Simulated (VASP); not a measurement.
# CuSi16 (a cell with a defect) in VASP: relaxation of the atoms with PBE

Aim: the relaxation of the atoms of CuSi16 (a cell with a defect) with PBE.

Everything below comes from runs of VASP 6.6.1. Logs are shortened: lines on timing, memory, paths and dates and some standing lists are left out, and cuts for length are marked.

## 1. The cell of the first run

The cell holds a defect, 17 atoms: a = 7.679 Å, b = 7.679 Å, c = 7.679 Å, α = 60.00°, β = 60.00°, γ = 60.00°.

## 2. Relaxation of the atoms, PBE

The input, INCAR:

```
SYSTEM = CuSi16
ALGO = Normal
EDIFF = 1E-6
EDIFFG = -0.03
ENCUT = 520
GGA = PE
IBRION = 2
ISIF = 2
ISMEAR = -1
LASPH = .TRUE.
LCHARG = .FALSE.
LREAL = Auto
LWAVE = .FALSE.
NELECT = 74.0
NELM = 100
NSW = 80
PREC = Accurate
SIGMA = 0.05
```

The input, KPOINTS:

```
k-points
0
G
  2 2 2
  0 0 0
```

The input, POSCAR:

```
CuSi16
1.0
    0.0000000000      5.4300000000      5.4300000000
    5.4300000000      0.0000000000      5.4300000000
    5.4300000000      5.4300000000      0.0000000000
Si Cu
16 1
Direct
    0.0000000000      0.0000000000      0.0000000000
    0.1250000000      0.1250000000      0.1250000000
    0.0000000000      0.0000000000      0.5000000000
    0.1250000000      0.1250000000      0.6250000000
    0.0000000000      0.5000000000      0.0000000000
    0.1250000000      0.6250000000      0.1250000000
    0.0000000000      0.5000000000      0.5000000000
    0.1250000000      0.6250000000      0.6250000000
    0.5000000000      0.0000000000      0.0000000000
    0.6250000000      0.1250000000      0.1250000000
    0.5000000000      0.0000000000      0.5000000000
    0.6250000000      0.1250000000      0.6250000000
    0.5000000000      0.5000000000      0.0000000000
    0.6250000000      0.6250000000      0.1250000000
    0.5000000000      0.5000000000      0.5000000000
    0.6250000000      0.6250000000      0.6250000000
    0.3808833900      0.3716068700      0.3805680700
```

Potentials or basis: VASP PAW PBE potentials, release 64 (Si, Cu).

Run with:

```sh
> cat potpaw_PBE.64/Si/POTCAR potpaw_PBE.64/Cu/POTCAR > POTCAR
> mpirun -np 1 vasp_std > vasp.out
```

OUTCAR:

```text
SYSTEM = CuSi16
   EDIFF = 1E-6
   EDIFFG = -0.03
   ENCUT = 520
   GGA = PE
   IBRION = 2
   ISIF = 2
   ISMEAR = -1
   LASPH = .TRUE.
   LREAL = Auto
   NELECT = 74.0
   NELM = 100
   NSW = 80
   PREC = Accurate

 ion  position               nearest neighbor table
   1  0.000  0.000  0.000-   2 2.35   4 2.35   6 2.35  10 2.35
   2  0.125  0.125  0.125-   1 2.35   3 2.35   5 2.35   9 2.35
   3  0.000  0.000  0.500-   2 2.35   4 2.35   8 2.35  12 2.35
   4  0.125  0.125  0.625-   1 2.35   3 2.35   7 2.35  11 2.35  17 2.73
   5  0.000  0.500  0.000-   2 2.35   6 2.35   8 2.35  14 2.35
   6  0.125  0.625  0.125-   1 2.35   5 2.35   7 2.35  13 2.35  17 2.78
   7  0.000  0.500  0.500-   4 2.35   6 2.35   8 2.35  16 2.35  17 2.39
   8  0.125  0.625  0.625-   3 2.35   5 2.35   7 2.35  15 2.35  17 2.70
   9  0.500  0.000  0.000-   2 2.35  10 2.35  12 2.35  14 2.35
  10  0.625  0.125  0.125-   1 2.35   9 2.35  11 2.35  13 2.35  17 2.73
  11  0.500  0.000  0.500-  17 2.33  10 2.35  12 2.35  16 2.35   4 2.35
  12  0.625  0.125  0.625-   3 2.35   9 2.35  11 2.35  15 2.35  17 2.65
  13  0.500  0.500  0.000-   6 2.35  10 2.35  14 2.35  16 2.35  17 2.39
  14  0.625  0.625  0.125-   5 2.35   9 2.35  13 2.35  15 2.35  17 2.70
  15  0.500  0.500  0.500-  17 2.30  12 2.35  14 2.35  16 2.35   8 2.35
  16  0.625  0.625  0.625-   7 2.35  11 2.35  13 2.35  15 2.35
  17  0.381  0.372  0.381-  15 2.30  11 2.33  13 2.39   7 2.39  12 2.65  14 2.70   8 2.70  10 2.73
                             4 2.73   6 2.78

  LATTYP: Found a face centered cubic cell.
 ALAT       =    10.8600000000

  Lattice vectors:

 A1 = (   0.0000000000,   5.4300000000,   5.4300000000)
 A2 = (   5.4300000000,   0.0000000000,   5.4300000000)
 A3 = (   5.4300000000,   5.4300000000,   0.0000000000)

Analysis of symmetry for initial positions (statically):
=====================================================================
 Subroutine PRICEL returns:
 Original cell was already a primitive cell.

 Routine SETGRP: Setting up the symmetry group for a
 face centered cubic supercell.

 Subroutine GETGRP returns: Found  1 space group operations
 (whereof  1 operations were pure point group operations)
 out of a pool of 48 trial point group operations.

The static configuration has the point symmetry C_1 .

Analysis of symmetry for dynamics (positions and initial velocities):
=====================================================================
 Subroutine PRICEL returns:
 Original cell was already a primitive cell.

 Routine SETGRP: Setting up the symmetry group for a
 face centered cubic supercell.

 Subroutine GETGRP returns: Found  1 space group operations
 (whereof  1 operations were pure point group operations)
 out of a pool of 48 trial point group operations.

The dynamic configuration has the point symmetry C_1 .

 Subroutine INISYM returns: Found  1 space group operations
 (whereof  1 operations are pure point group operations),
 and found     1 'primitive' translations

----------------------------------------------------------------------------------------

                                     Primitive cell

  volume of cell :     320.2060

  direct lattice vectors                    reciprocal lattice vectors
     0.000000000  5.430000000  5.430000000    -0.092081031  0.092081031  0.092081031
     5.430000000  0.000000000  5.430000000     0.092081031 -0.092081031  0.092081031
     5.430000000  5.430000000  0.000000000     0.092081031  0.092081031 -0.092081031

  length of vectors
     7.679179644  7.679179644  7.679179644     0.159489025  0.159489025  0.159489025

  position of ions in fractional coordinates (direct lattice)
     0.000000000  0.000000000  0.000000000
     0.125000000  0.125000000  0.125000000
     0.000000000  0.000000000  0.500000000
     0.125000000  0.125000000  0.625000000
     0.000000000  0.500000000  0.000000000
     0.125000000  0.625000000  0.125000000
[... 9 lines left out ...]
     0.625000000  0.625000000  0.625000000
     0.380883390  0.371606870  0.380568070

  ion indices of the primitive-cell ions
   primitive index   ion index
                 1           1
                 2           2
                 3           3
                 4           4
                 5           5
                 6           6
[... 9 lines left out ...]
                16          16
                17          17

----------------------------------------------------------------------------------------

 KPOINTS: k-points

Automatic generation of k-mesh.
 Grid dimensions read from file:
 generate k-points for:    2    2    2

 Generating k-lattice:

  Cartesian coordinates                     Fractional coordinates (reciprocal lattice)
    -0.046040516  0.046040516  0.046040516     0.500000000  0.000000000  0.000000000
     0.046040516 -0.046040516  0.046040516     0.000000000  0.500000000  0.000000000
     0.046040516  0.046040516 -0.046040516     0.000000000  0.000000000  0.500000000

  Length of vectors
     0.079744512  0.079744512  0.079744512

  Shift w.r.t. Gamma in fractional coordinates (k-lattice)
     0.000000000  0.000000000  0.000000000

 Subroutine IBZKPT returns following result:
 ===========================================

 Found      8 irreducible k-points:

 Following reciprocal coordinates:
            Coordinates               Weight
  0.000000  0.000000  0.000000      1.000000
  0.500000  0.000000  0.000000      1.000000
  0.000000  0.500000  0.000000      1.000000
  0.000000  0.000000  0.500000      1.000000
  0.500000  0.500000  0.500000      1.000000
  0.500000  0.500000  0.000000      1.000000
  0.000000  0.500000  0.500000      1.000000
  0.500000  0.000000  0.500000      1.000000
   k-points           NKPTS =      8   k-points in BZ     NKDIM =      8   number of bands    NBANDS=     46
   number of dos      NEDOS =    301   number of ions     NIONS =     17
   total plane-waves  NPLWV = 216000
   dimension x,y,z NGX =    60 NGY =   60 NGZ =   60
   dimension x,y,z NGXF=   120 NGYF=  120 NGZF=  120
   ions per type =              16   1
   NGX,Y,Z   is equivalent  to a cutoff of  12.99, 12.99, 12.99 a.u.
   NGXF,Y,Z  is equivalent  to a cutoff of  25.98, 25.98, 25.98 a.u.
 SYSTEM =  CuSi16
   PREC   = accura    normal or accurate (medium, high low for compatibility)
   ISTART =      0    job   : 0-new  1-cont  2-samecut
   ICHARG =      2    charge: 1-file 2-atom 10-const
   ISPIN  =      1    spin polarized calculation?
   LNONCOLLINEAR =      F non collinear calculations
   LSORBIT =      F    spin-orbit coupling
   LASPH  =      T    aspherical Exc in radial PAW
   ENCUT  =  520.0 eV  38.22 Ry    6.18 a.u.  14.28 14.28 14.28*2*pi/ulx,y,z
   NELM   =    100;   NELMIN=  2; NELMDL= -5     # of ELM steps
   EDIFF  = 0.1E-05   stopping-criterion for ELM
   LREAL  =      T    real-space projection
   EDIFFG = -.3E-01   stopping-criterion for IOM
   NSW    =     80    number of steps for IOM
   IBRION =      2    ionic relax: 0-MD 1-quasi-New 2-CG
   NFREE  =      1    steps in history (QN), initial steepest desc. (CG)
   ISIF   =      2    stress and relaxation
   ISYM   =      2    0-nonsym 1-usesym 2-fastsym
   POTIM  = 0.5000    time-step for ionic-motion
   TEBEG  =    0.0;   TEEND  =   0.0 temperature during run
   PSTRESS=    0.0 pullay stress
   NELECT =      74.0000    total number of electrons
   NUPDOWN=      -1.0000    fix difference up-down
   EMIN   =  10.00;   EMAX   =-10.00  energy-range for DOS
   EFERMI =   0.00;   METHOD = LEGACY
   ISMEAR =    -1;   SIGMA  =   0.05  broadening in eV -4-tet -1-fermi 0-gaus
   EFERMI_NEDOS =   21; number of points for ismear=-14 and -15
   IALGO  =     38    algorithm
   IMIX   =      4    mixing-type and parameters
     AMIX     =   0.40;   BMIX     =  1.00
     AMIX_MAG =   1.60;   BMIX_MAG =  1.00
  volume/ion in A,a.u.               =      18.84       127.11
  Fermi-wavevector in a.u.,A,eV,Ry     =   1.004636  1.898488 13.732283  1.009294
  Thomas-Fermi vector in A             =   2.137265
   LORBIT       =      0    0 simple, 1 ext, 2 COOP (PROOUT), +10 PAW based schemes
   GGA     = PE    functional components
   LHFCALC =     F    Hartree Fock is set to
   AEXX    =    0.0000 exact exchange contribution
   IVDW    =     0    specifies the selected vdW correction
   LEPSILON=     F    determine dielectric tensor
   LRPA    =     F    only Hartree local field effects (RPA)
 conjugate gradient relaxation of ions
 non-spin polarized calculation
  energy-cutoff  :      520.00
  volume of cell :      320.21
 maximum number of plane-waves:      8646
 NGX is ok and might be reduce to    60

--------------------------------------- Ionic step        1  -------------------------------------------

 number of electron      74.0000004 magnetization

 Free energy of the ion-electron system (eV)
  ---------------------------------------------------
  ext. energy  EPLUGINS =         0.00000000
  ---------------------------------------------------
  free energy    TOTEN  =       -94.09418094 eV

  energy without entropy =      -94.07043863  energy(sigma->0) =      -94.08230979

------------------------ aborting loop because EDIFF is reached ----------------------------------------

  FORCE on cell =-STRESS in cart. coord.  units (eV):
  Direction    XX          YY          ZZ          XY          YZ          ZX
  --------------------------------------------------------------------------------------
  -------------------------------------------------------------------------------------
  Total       -0.7066875     -0.7073916     -0.7065999      0.1209100      0.1086343      0.5055965
  in kB       -3.5359695     -3.5394924     -3.5355310      0.6049831      0.5435609      2.5297940
  external PRESSURE =      -3.5369976 kB  Pullay stress =       0.0000000 kB
[... 342 lines left out ...]
  energy  without entropy=      -94.1793499019  energy(sigma->0) =      -94.19114161

--------------------------------------- Ionic step        8  -------------------------------------------

 number of electron      73.9999997 magnetization

 Free energy of the ion-electron system (eV)
  ---------------------------------------------------
  ext. energy  EPLUGINS =         0.00000000
  ---------------------------------------------------
  free energy    TOTEN  =       -94.20334159 eV

  energy without entropy =      -94.17974612  energy(sigma->0) =      -94.19154385

 E-fermi :   6.3113     XC(G=0):  -9.6030

 val. band max:        6.2927378657   @ k =   0.0000   0.0000   0.0000
 cond. band min:       6.8886947518   @ k =   0.5000   0.5000   0.5000
 fundamental gap:      0.5959568861
 Fermi energy:         6.3113245680

 k-point     1 :       0.0000    0.0000    0.0000
  band No.  band energies     occupation
      1      -5.9008      2.00000
      2      -3.5268      2.00000
      3      -3.5061      2.00000
      4      -3.5022      2.00000
      5      -3.4996      2.00000
      6      -2.0606      2.00000
[... 425 lines left out ...]
  FREE ENERGIE OF THE ION-ELECTRON SYSTEM (eV)
  ---------------------------------------------------
  free  energy   TOTEN  =       -94.2033415870 eV

  energy  without entropy=      -94.1797461179  energy(sigma->0) =      -94.19154385

 reached required accuracy - stopping structural energy minimisation
```

Run time: 13 min. Hardware: 1 thread of Intel Xeon Platinum 8488C (Sapphire Rapids), shared host; peak memory 0.56 GiB.

What came out:

```
Free energy                  : -94.2033 eV
Energy gained by relaxing    : 6.4 meV/atom
Ionic steps                  : 8
Largest force after relaxing : 0.028 eV/Å
```

Forces on the atoms (eV/Å):
```
Si  -0.001 -0.007 -0.002
Si  -0.001 -0.003 -0.001
Si   0.004 -0.001 -0.005
Si  -0.012  0.000  0.007
Si   0.001 -0.008  0.001
Si  -0.002  0.001 -0.002
Si   0.009 -0.002 -0.006
Si  -0.012  0.004  0.011
Si  -0.005 -0.001  0.004
Si   0.008 -0.001 -0.011
Si  -0.002  0.009 -0.001
Si   0.002 -0.019  0.002
Si  -0.006 -0.001  0.009
Si   0.011  0.003 -0.012
Si  -0.001  0.004 -0.001
Si   0.006  0.027  0.007
Cu   0.001 -0.005  0.000
```

Step by step:
```csv
step,energy change (eV),largest force (eV/Å),pressure (GPa)
1,0.0000,1.0980,-0.35
2,-0.1046,0.1678,-0.75
3,-0.1047,0.1630,-0.73
4,-0.1076,0.0802,-0.74
5,-0.1079,0.0769,-0.73
6,-0.1087,0.0363,-0.74
7,-0.1088,0.0469,-0.71
8,-0.1092,0.0284,-0.77
```

Final structure:
```cif
data_structure
_symmetry_space_group_name_H-M 'P 1'
_symmetry_Int_Tables_number 1
_cell_length_a 7.6792
_cell_length_b 7.6792
_cell_length_c 7.6792
_cell_angle_alpha 60.000
_cell_angle_beta 60.000
_cell_angle_gamma 60.000
_cell_volume 320.21
loop_
_atom_site_label
_atom_site_type_symbol
_atom_site_fract_x
_atom_site_fract_y
_atom_site_fract_z
_atom_site_occupancy
Si1 Si 0.00058 0.00095 0.00060 1
Si2 Si 0.12489 0.12507 0.12490 1
Si3 Si 0.00060 0.00096 0.49730 1
Si4 Si 0.12309 0.12225 0.62720 1
Si5 Si 0.00058 0.49769 0.00059 1
Si6 Si 0.12259 0.62738 0.12256 1
Si7 Si 0.99591 0.50144 0.50098 1
Si8 Si 0.12338 0.62738 0.62720 1
Si9 Si 0.49727 0.00096 0.00061 1
Si10 Si 0.62719 0.12227 0.12308 1
Si11 Si 0.50203 0.99314 0.50205 1
Si12 Si 0.62722 0.12303 0.62723 1
Si13 Si 0.50099 0.50149 0.99582 1
Si14 Si 0.62720 0.62738 0.12337 1
Si15 Si 0.50256 0.50312 0.50258 1
Si16 Si 0.62663 0.62406 0.62654 1
Cu1 Cu 0.37818 0.37303 0.37798 1
```

Caveat: the k points lie up to 0.50 Å⁻¹ apart; the cell carries a net charge on a neutralising background, which shifts energy and pressure; the cell is charged against a uniform background, so pressure and absolute levels hang on convention.
